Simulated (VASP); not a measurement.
The system is TiC.

```
Ti C
1.0
     0.00000    2.16572    2.16572
     2.16572    0.00000    2.16572
     2.16572    2.16572    0.00000
Ti C
1 1
Direct
  0.00000 0.00000 0.00000
  0.50000 0.50000 0.50000
```

```yaml
Program: VASP 6.6.1
Task: relaxation of cell and atoms
Functional: PBE
Dispersion: D3(BJ)
Potentials_or_basis: VASP PAW PBE potentials, release 64 (Ti_sv, C)
Cutoff: 600 eV
k_mesh: 16 × 16 × 16
Occupations: gaussian, width 0.1 eV
Spin: no spin polarisation
```

At the start: pressure -6.9 GPa; volume 10.16 Å³/atom.

Question: Where does the relaxation end?

Answer: Over 6 steps the energy falls by 6.2 meV/atom and the volume is 9.88 Å³/atom (-2.7 %); space group Fm-3m (No. 225, to 0.1 Å) before and after.

Step by step:
| step | energy change (eV) | largest force (eV/Å) | pressure (GPa) | volume (Å³) |
| --- | --- | --- | --- | --- |
| 1 | 0.0000 | 0.0000 | -6.91 | 20.32 |
| 2 | 0.0096 | 0.0000 | 10.24 | 19.05 |
| 3 | -0.0123 | 0.0000 | -0.05 | 19.76 |
| 4 | -0.0123 | 0.0000 | 0.08 | 19.75 |
| 5 | -0.0123 | 0.0000 | -0.08 | 19.77 |
| 6 | -0.0123 | 0.0000 | 0.00 | 19.76 |

Final structure:
```cif
data_structure
_symmetry_space_group_name_H-M 'P 1'
_symmetry_Int_Tables_number 1
_cell_length_a 3.0346
_cell_length_b 3.0346
_cell_length_c 3.0346
_cell_angle_alpha 60.000
_cell_angle_beta 60.000
_cell_angle_gamma 60.000
_cell_volume 19.76
loop_
_atom_site_label
_atom_site_type_symbol
_atom_site_fract_x
_atom_site_fract_y
_atom_site_fract_z
_atom_site_occupancy
Ti1 Ti 0.00000 0.00000 0.00000 1
C1 C 0.50000 0.50000 0.50000 1
```

Cost: the PBE+D3(BJ) cell relaxation behind this (2 atoms in its input) took 1.8 min (wall time) on one MPI rank of Intel Xeon 8481C. Command: `mpirun -np 1 vasp_std > vasp.out`. The host was shared with other jobs, which can slow a run.
